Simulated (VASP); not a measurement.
# GdRe (Pm-3m) in VASP: a series of runs

The runs below take GdRe through single point, with PBE+U.

Program: VASP 6.6.1. These are calculated values, not measurements. Logs are shortened: lines on timing, memory, paths and dates and some standing lists are left out, and cuts for length are marked.

## 1. The cell of the first run

Symmetry: Pm-3m, No. 221, cubic system. The conventional cell has a = 3.475 Å, b = 3.475 Å, c = 3.475 Å, α = 90.00°, β = 90.00°, γ = 90.00°. Within 4.0 Å of Gd (site symmetry m-3m) lie 8 Re at 3.01 Å and 6 Gd at 3.48 Å. Within 4.0 Å of Re (site symmetry m-3m) lie 8 Gd at 3.01 Å and 6 Re at 3.48 Å.

## 2. Single point, PBE+U, collinear spin, ferromagnetic start

INCAR

```
PREC     = Accurate       # precision mode
ENCUT    = 690            # plane-wave cutoff, eV
EDIFF    = 1E-6           # SCF threshold, eV
ISMEAR   = 0              # smearing method
SIGMA    = 0.05           # smearing width, eV
LREAL    = False          # projectors in reciprocal space
LASPH    = True           # aspherical terms in the spheres
NELM     = 300            # most SCF steps
ALGO     = All            # electronic algorithm
ISIF     = 2              # what is computed and relaxed
LWAVE    = False          # write WAVECAR
LCHARG   = True           # write CHGCAR
ISPIN    = 2              # spin polarisation
MAGMOM   = 7.8 0          # initial moments
LORBIT   = 11             # projections on sites
LMAXMIX  = 6              # l up to which the mixer works
LDAU     = True           # DFT+U
LDAUTYPE = 2            
LDAUL    = 3 -1           # shell
LDAUU    = 6 0            # U, eV
LDAUJ    = 0 0          
LDAUPRINT= 1            
GGA      = PE             # functional
LVHAR    = True         
NBANDS   = 24             # bands
GGA_COMPAT= False        
ISEARCH  = 1            
KPAR     = 4
```

KPOINTS

```
regular mesh
0
Gamma
  6 6 6
```

POSCAR

```
GdRe
1.0
    3.4753604083      0.0000000000      0.0000000000
    0.0000000000      3.4753604083      0.0000000000
    0.0000000000      0.0000000000      3.4753604083
Gd Re
1 1
Direct
    0.0000000000      0.0000000000      0.0000000000
    0.5000000000      0.5000000000      0.5000000000
```

Potentials or basis: VASP PAW PBE potentials, release 64 (Gd, Re).

Run with:

```console
$ cat potpaw_PBE.64/Gd/POTCAR potpaw_PBE.64/Re/POTCAR > POTCAR
$ mpirun -np 4 vasp_std > vasp.out
```

OUTCAR:

```text
PREC = Accurate
   ENCUT = 690
   EDIFF = 1E-6
   ISMEAR = 0
   LREAL = False
   LASPH = True
   NELM = 300
   ISIF = 2
   ISPIN = 2
   LORBIT = 11
   GGA = PE

 ion  position               nearest neighbor table
   1  0.000  0.000  0.000-   2 3.01   2 3.01   2 3.01   2 3.01   2 3.01   2 3.01   2 3.01   2 3.01

   2  0.500  0.500  0.500-   1 3.01   1 3.01   1 3.01   1 3.01   1 3.01   1 3.01   1 3.01   1 3.01

  LATTYP: Found a simple cubic cell.
 ALAT       =     3.4753604083

  Lattice vectors:

 A1 = (   3.4753604083,   0.0000000000,   0.0000000000)
 A2 = (   0.0000000000,   3.4753604083,   0.0000000000)
 A3 = (   0.0000000000,   0.0000000000,   3.4753604083)

Analysis of symmetry for initial positions (statically):
=====================================================================
 Subroutine PRICEL returns:
 Original cell was already a primitive cell.

 Routine SETGRP: Setting up the symmetry group for a
 simple cubic supercell.

 Subroutine GETGRP returns: Found 48 space group operations
 (whereof 48 operations were pure point group operations)
 out of a pool of 48 trial point group operations.

The static configuration has the point symmetry O_h .

Analysis of symmetry for dynamics (positions and initial velocities):
=====================================================================
 Subroutine PRICEL returns:
 Original cell was already a primitive cell.

 Routine SETGRP: Setting up the symmetry group for a
 simple cubic supercell.

 Subroutine GETGRP returns: Found 48 space group operations
 (whereof 48 operations were pure point group operations)
 out of a pool of 48 trial point group operations.

The dynamic configuration has the point symmetry O_h .

Analysis of structural, dynamic, and magnetic symmetry:
=====================================================================
 Subroutine PRICEL returns:
 Original cell was already a primitive cell.

 Routine SETGRP: Setting up the symmetry group for a
[... 180 lines left out ...]
  o =  0.9884  v =  0.0015  0.0000  0.0012 -1.0000 -0.0034  0.0000  0.0044  0.0000  0.0000  0.0000  0.0000  0.0000  0.0000  0.0000      0.0000  0.0000  0.0000  0.0000  0.0000  0.0000  0.0000  0.0000  0.0000  0.0000  0.0000  0.0000  0.0000  0.0000
  o =  0.9907  v =  0.0000 -0.0000 -0.0000 -0.0000 -0.0304 -0.9993 -0.0236  0.0000  0.0000  0.0000  0.0000  0.0000  0.0000  0.0000      0.0000  0.0000  0.0000  0.0000  0.0000  0.0000  0.0000  0.0000  0.0000  0.0000  0.0000  0.0000  0.0000  0.0000
  o =  0.9907  v = -0.0000 -0.0000  0.0000 -0.0000 -0.7900  0.0385 -0.6119  0.0000  0.0000  0.0000  0.0000  0.0000  0.0000  0.0000      0.0000  0.0000  0.0000  0.0000  0.0000  0.0000  0.0000  0.0000  0.0000  0.0000  0.0000  0.0000  0.0000  0.0000
  o =  0.9907  v =  0.6124  0.0000 -0.7906 -0.0000 -0.0000  0.0000 -0.0000  0.0000  0.0000  0.0000  0.0000  0.0000  0.0000  0.0000      0.0000  0.0000  0.0000  0.0000  0.0000  0.0000  0.0000  0.0000  0.0000  0.0000  0.0000  0.0000  0.0000  0.0000

 number of electron      25.0000004 magnetization       6.5120925

 Free energy of the ion-electron system (eV)
  ---------------------------------------------------
  ext. energy  EPLUGINS =         0.00000000
  ---------------------------------------------------
  free energy    TOTEN  =       -22.52351790 eV

  energy without entropy =      -22.52089823  energy(sigma->0) =      -22.52220806

 E-fermi :   4.4511     XC(G=0): -11.9656

 val. band max:        4.4400928584   @ k =   0.1667   0.1667   0.1667
 cond. band min:       4.4986523818   @ k =   0.0000   0.0000   0.0000
 fundamental gap:      0.0585595234
 Fermi energy:         4.4510821083

 spin component 1

 k-point     1 :       0.0000    0.0000    0.0000
  band No.  band energies     occupation
      1     -39.3126      1.00000
      2     -16.5151      1.00000
      3     -16.5151      1.00000
      4     -16.5151      1.00000
      5      -1.8606      1.00000
      6      -1.8606      1.00000
[... 529 lines left out ...]
     23      15.8367      0.00000
     24      15.8756      0.00000
 Fermi energy:         4.4510821083

 spin component 2

 k-point     1 :       0.0000    0.0000    0.0000
  band No.  band energies     occupation
      1     -36.1628      1.00000
      2     -14.2801      1.00000
      3     -14.2801      1.00000
      4     -14.2801      1.00000
      5      -1.5722      1.00000
      6       1.3210      1.00000
[... 529 lines left out ...]
     23      16.6888      0.00000
     24      16.7043      0.00000

------------------------ aborting loop because EDIFF is reached ----------------------------------------

  FORCE on cell =-STRESS in cart. coord.  units (eV):
  Direction    XX          YY          ZZ          XY          YZ          ZX
  --------------------------------------------------------------------------------------
  -------------------------------------------------------------------------------------
  Total        0.1848411      0.1848411      0.1848411      0.0000000      0.0000000      0.0000000
  in kB        7.0552031      7.0552031      7.0552031      0.0000000      0.0000000      0.0000000
  external PRESSURE =       7.0552031 kB  Pullay stress =       0.0000000 kB

 VOLUME and BASIS-vectors are now :
 -----------------------------------------------------------------------------
  energy-cutoff  :      690.00
  volume of cell :       41.98
      direct lattice vectors                 reciprocal lattice vectors
     3.475360408  0.000000000  0.000000000     0.287739941  0.000000000  0.000000000
     0.000000000  3.475360408  0.000000000     0.000000000  0.287739941  0.000000000
     0.000000000  0.000000000  3.475360408     0.000000000  0.000000000  0.287739941

 POSITION                                       TOTAL-FORCE (eV/Angst)
 -----------------------------------------------------------------------------------
      0.00000      0.00000      0.00000         0.000000      0.000000      0.000000
      1.73768      1.73768      1.73768         0.000000      0.000000      0.000000
 -----------------------------------------------------------------------------------
    total drift:                                0.000000     -0.000000     -0.000000

  FREE ENERGIE OF THE ION-ELECTRON SYSTEM (eV)
  ---------------------------------------------------
  free  energy   TOTEN  =       -22.5235178972 eV

  energy  without entropy=      -22.5208971830  energy(sigma->0) =      -22.52220754

 total charge

# of ion       s       p       d       f       tot
--------------------------------------------------
    1        2.068   5.608   0.705   6.954  15.335
    2        0.602   0.255   4.867   0.000   5.724
--------------------------------------------------
tot          2.670   5.863   5.572   6.954  21.059

 magnetization (x)

# of ion       s       p       d       f       tot
--------------------------------------------------
    1        0.004  -0.088   0.099   6.882   6.896
    2       -0.032   0.002  -0.567   0.000  -0.597
--------------------------------------------------
tot         -0.028  -0.086  -0.468   6.882   6.300
```

OSZICAR:

```text
N       E                     dE             d eps       ncg     rms           ort
DAV:   1     0.177884021314E+03    0.17788E+03   -0.12653E+04   480   0.747E+03
DAV:   2     0.106372983471E+02   -0.16725E+03   -0.13940E+03   480   0.626E+02
[... 13 lines left out ...]
CGA:  60    -0.225235119564E+02   -0.20927E-05   -0.21091E-05   480   0.334E-05  -0.137E-06
CGA:  61    -0.225235134507E+02   -0.14944E-05   -0.15049E-05   480   0.244E-05  -0.178E-06
CGA:  62    -0.225235146608E+02   -0.12100E-05   -0.12543E-05   480   0.295E-05  -0.337E-06
CGA:  63    -0.225235160160E+02   -0.13552E-05   -0.13791E-05   480   0.250E-05  -0.204E-06
CGA:  64    -0.225235170998E+02   -0.10838E-05   -0.10832E-05   480   0.172E-05   0.140E-07
CGA:  65    -0.225235178972E+02   -0.79740E-06   -0.79774E-06   480   0.138E-05   0.934E-08
   1 F= -.22523518E+02 E0= -.22522208E+02  d E =-.262071E-02  mag=     6.5121
```

stdout:

```text
POSCAR found type information on POSCAR GdRe
 POSCAR found :  2 types and       2 ions
 scaLAPACK will be used
 LDA part: xc-table for (Slater+PW92), standard interpolation
 POSCAR, INCAR and KPOINTS ok, starting setup
 FFT: planning ... GRIDC
[... 98 lines left out ...]
 gam= 0.798 trial= 0.656  step=  0.9418 mean=  0.6562
 gam= 0.969 g(H,U,f)=  0.308E-04 0.772E-06 0.400E-06 ort(H,U,f) = 0.307E-05-0.264E-06-0.112E-05
 gam= 0.969 trial= 0.685  step=  0.8422 mean=  0.6848
 gam= 0.727 g(H,U,f)=  0.217E-04 0.595E-06 0.910E-06 ort(H,U,f) = 0.180E-05 0.315E-06-0.104E-05
 gam= 0.727 trial= 0.700  step=  0.7428 mean=  0.7005
 gam= 0.620 g(H,U,f)=  0.134E-04 0.203E-06 0.797E-06 ort(H,U,f) =-0.228E-06 0.418E-06 0.136E-06
 gam= 0.620 trial= 0.705  step=  0.9811 mean=  0.7047
 gam= 0.826 g(H,U,f)=
```

Wall time 1.9 min (4 MPI ranks of AMD EPYC 7R13 (Zen 3), shared host); peak memory 0.25 GiB.

Results:

```yaml
Free_energy: -22.5235 eV
Pressure: 0.7 GPa
Net_moment: 6.51 μB per cell
Site_moments: Gd +6.90; Re -0.60 μB
Valence_electrons_inside_the_program's_atomic_spheres: Gd 15.34; Re 5.72
```

Levels at points of the mesh, in eV from the Fermi level:
Spin up:
| k point | band 12 | band 13 | band 14 | band 15 | band 16 | band 17 | band 18 | band 19 |
| --- | --- | --- | --- | --- | --- | --- | --- | --- |
| (0.00, 0.00, 0.00) | -6.15 | -3.10 | -3.10 | 0.29 | 0.29 | 0.29 | 3.87 | 3.87 |
| (0.50, 0.00, 0.00) | -2.65 | -2.09 | -1.37 | 0.32 | 0.32 | 0.67 | 1.12 | 2.40 |
| (0.50, 0.50, 0.00) | -3.93 | -2.92 | -1.29 | -1.29 | 2.04 | 2.11 | 2.58 | 2.58 |
| (0.50, 0.50, 0.50) | -0.68 | -0.68 | -0.68 | -0.63 | -0.63 | -0.63 | 2.20 | 2.20 |
Spin down:
```csv
k point,band 5,band 6,band 7,band 8,band 9,band 10,band 11,band 12,band 13,band 14
"(0.00, 0.00, 0.00)",-6.02,-3.13,-3.13,0.05,0.05,0.05,4.37,4.37,4.75,4.75
"(0.50, 0.00, 0.00)",-2.55,-1.91,-1.71,-0.13,-0.13,0.50,1.40,1.92,3.37,3.37
"(0.50, 0.50, 0.00)",-3.96,-2.87,-1.41,-1.41,1.71,1.79,2.68,2.68,4.72,4.72
"(0.50, 0.50, 0.50)",-0.78,-0.78,-0.78,-0.33,-0.33,-0.33,1.80,1.80,2.79,4.86
```

Eigenvalues of the final occupation matrices:
```csv
site,spin,trace,eigenvalues
site 1 f,1,6.92,0.99 0.99 0.99 0.99 0.99 0.99 0.99
site 1 f,2,0.04,0.00 0.00 0.00 0.01 0.01 0.01 0.01
```

Caveat: spin-orbit coupling is left out, which moves the levels of the heavy elements. The state reached can hang on the start; a lower one may exist.

## 3. Single point, PBE+U, collinear spin (19.83 Å³/atom)

This run uses another cell than the first one, of 19.83 Å³/atom.

INCAR

```
SYSTEM = GdRe
ALGO     = All            ! electronic algorithm
EDIFF    = 1E-6           ! SCF threshold, eV
ENCUT    = 690            ! plane-wave cutoff, eV
GGA      = PE             ! functional
GGA_COMPAT= .FALSE.      
ISEARCH  = 1            
ISIF     = 2              ! what is computed and relaxed
ISMEAR   = 0              ! smearing method
ISPIN    = 2              ! spin polarisation
KPAR     = 4            
LASPH    = .TRUE.         ! aspherical terms in the spheres
LCHARG   = .TRUE.         ! write CHGCAR
LDAU     = .TRUE.         ! DFT+U
LDAUJ    = 0 0          
LDAUL    = 3 -1           ! shell
LDAUPRINT= 1            
LDAUTYPE = 2            
LDAUU    = 6 0            ! U, eV
LMAXMIX  = 6              ! l up to which the mixer works
LORBIT   = 11             ! projections on sites
LREAL    = .FALSE.        ! projectors in reciprocal space
LVHAR    = .TRUE.       
LWAVE    = .FALSE.        ! write WAVECAR
MAGMOM   = 7.77 -0.26     ! initial moments
NBANDS   = 24             ! bands
NELM     = 300            ! most SCF steps
PREC     = Accurate       ! precision mode
SIGMA    = 0.05           ! smearing width, eV
```

KPOINTS

```
k-points
0
G
  8 8 8
  0 0 0
```

POSCAR

```
GdRe
1.0
    3.4104403042      0.0000000000      0.0000000000
    0.0000000000      3.4104403042      0.0000000000
    0.0000000000      0.0000000000      3.4104403042
Gd Re
1 1
Direct
    0.0000000000      0.0000000000      0.0000000000
    0.5000000000      0.5000000000      0.5000000000
```

Potentials or basis: VASP PAW PBE potentials, release 64 (Gd, Re).

Run with:

```console
$ cat potpaw_PBE.64/Gd/POTCAR potpaw_PBE.64/Re/POTCAR > POTCAR
$ mpirun -np 4 vasp_std > vasp.out
```

Wall time 3.3 min (4 MPI ranks of AMD EPYC 7R43 (Zen 3), shared host); peak memory 0.3 GiB.

The run converged. Its results:

| Item | Value |
| --- | --- |
| Free energy | -22.4654 eV |
| Pressure | 7.5 GPa |
| Band gap on the k mesh | zero (filled and empty bands overlap) |
| Net moment | 7.00 μB per cell |
| Site moments | Gd +6.92; Re -0.22 μB |
| Valence electrons inside the program's atomic spheres | Gd 15.40; Re 5.81 |

Levels at points of the mesh, in eV from the Fermi level:
Spin up:
```tsv
k point	band 14	band 15	band 16	band 17	band 18	band 19
(0.00, 0.00, 0.00)	-3.57	0.08	0.08	0.08	3.93	3.93
(0.50, 0.00, 0.00)	-1.73	0.14	0.14	0.49	0.97	2.40
(0.50, 0.50, 0.00)	-1.62	-1.62	1.99	2.02	2.74	2.74
(0.50, 0.50, 0.50)	-0.84	-0.83	-0.83	-0.83	2.11	2.11
```
Spin down:
```
           k point  band 7  band 8  band 9  band 10  band 11  band 12
(0.00, 0.00, 0.00)   -3.41    0.06    0.06     0.06     4.53     4.53
(0.50, 0.00, 0.00)   -1.70   -0.09   -0.09     0.55     1.26     2.13
(0.50, 0.50, 0.00)   -1.53   -1.53    1.88     1.98     2.95     2.95
(0.50, 0.50, 0.50)   -0.69   -0.41   -0.41    -0.41     1.97     1.97
```

Eigenvalues of the final occupation matrices:
```tsv
site	spin	trace	eigenvalues
site 1 f	1	6.92	0.99 0.99 0.99 0.99 0.99 0.99 0.99
site 1 f	2	0.04	0.00 0.00 0.00 0.01 0.01 0.01 0.01
```

Caveat: the cell stands under pressure; spin-orbit coupling is left out, which moves the levels of the heavy elements.

The gap in the log of VASP goes by the Fermi energy; the results here count the filled bands.